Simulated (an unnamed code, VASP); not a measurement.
# One calculation of N, two programs

Contents of INCAR:

```
ALGO = Normal
EDIFF = 1E-6
ENCUT = 1000
GGA_COMPAT = F
ISIF = 2
ISMEAR = 0
LASPH = T
LCHARG = F
LREAL = F
LWAVE = F
NBANDS = 12
NELM = 120
NELMDL = -8
PREC = Accurate
SIGMA = 0.01
```

File KPOINTS:

```
k-points
0
Gamma
  1 1 1
```

The input POSCAR:

```
N
1.0
   12.0000000000      0.0000000000      0.0000000000
    0.0000000000     12.2000000000      0.0000000000
    0.0000000000      0.0000000000     12.4000000000
N
2
Direct
    0.5000000000      0.5000000000      0.4559186023
    0.5000000000      0.5000000000      0.5440813977
```

Input for the unnamed code:

```yaml
crystal:
  lattice:
    - [12.0, 0.0, 0.0]
    - [0.0, 12.2, 0.0]
    - [0.0, 0.0, 12.4]
  atoms:
    - { symbol: "N", position: [0.5, 0.5, 0.4559186023] }
    - { symbol: "N", position: [0.5, 0.5, 0.5440813977] }
basis:
  ecutwfc: 420
  ecutrho_ratio: 4
kpoints:
  mp_grid: { grid: [1, 1, 1] }
hamiltonian:
  xc: lda
scf:
  occupations: { method: gaussian, width: 0.01 }
output:
  forces: true
  stress: true
  eigenvalues: true
  populations: true
  dos: { projected: true, de: 0.02 }
  bader: true
```

Alike in both runs: task single point; functional LDA; k mesh 1 × 1 × 1; occupations gaussian, width 0.01 eV; no spin polarisation.

|  | VASP | unnamed code |
| --- | --- | --- |
| version | VASP 6.6.1 | unnamed code |
| potentials or method | VASP PAW LDA potentials, release 64 (N_h) | scalar-relativistic, plane waves, PAW |
| plane-wave cutoff (eV) | 1000 | 420 |
| valence electrons in the cell | 10 | 10 |

The unnamed code gave:

* gap on the k mesh at the Fermi level (eV): 8.25
* rms of the force components (eV/Å): 0.002

Task: Which values does VASP return?

Result: gap on the k mesh at the Fermi level (eV): 8.25; rms of the force components (eV/Å): 0.181.

LDA's correlation is that of Perdew and Zunger in VASP and of Perdew and Wang (1992) in the unnamed code. Atom by atom the forces differ by 0.183 eV/Å (rms over components). One of these differences is far larger than is usual between the two programs; its cause wasn't traced.
